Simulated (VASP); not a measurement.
## AlN: single point with r2SCAN

AlN, a slab with vacuum:

```
Al N
1.0
     3.01000    0.00000    0.00000
    -1.50500    2.60674    0.00000
     0.00000    0.00000   28.00000
Al N
1 1
Direct
  0.33333 0.66667 0.50255
  0.66667 0.33333 0.49745
```

```json
{
  "Program": "VASP 6.6.1",
  "Task": "single point",
  "Functional": "r2SCAN",
  "Potentials or basis": "VASP PAW PBE potentials, release 64 (Al, N)",
  "Cutoff": "580 eV",
  "k mesh": "9 × 9 × 1",
  "Occupations": "gaussian, width 0.02 eV",
  "Spin": "no spin polarisation"
}
```

```yaml
Largest_force: 0.811 eV/Å
Band_gap_on_the_k_mesh: 3.40 eV (least direct gap 3.93 eV)
```

Forces on the atoms (eV/Å):
```
Al   0.000  0.000 -0.811
N    0.000  0.000  0.811
```

Levels at points of the mesh, in eV from the valence-band top:
```tsv
k point	band 2	band 3	band 4	band 5	band 6	band 7
(0.00, 0.00, 0.00)	-2.56	-0.53	-0.53	3.40	5.14	5.57
```

It took 2.8 min on 1 thread of Intel Xeon 8481C, on a shared host, peak memory 0.4 GiB.

Caveat: the PAW data sets were made with another functional, which shifts forces and pressure a little.
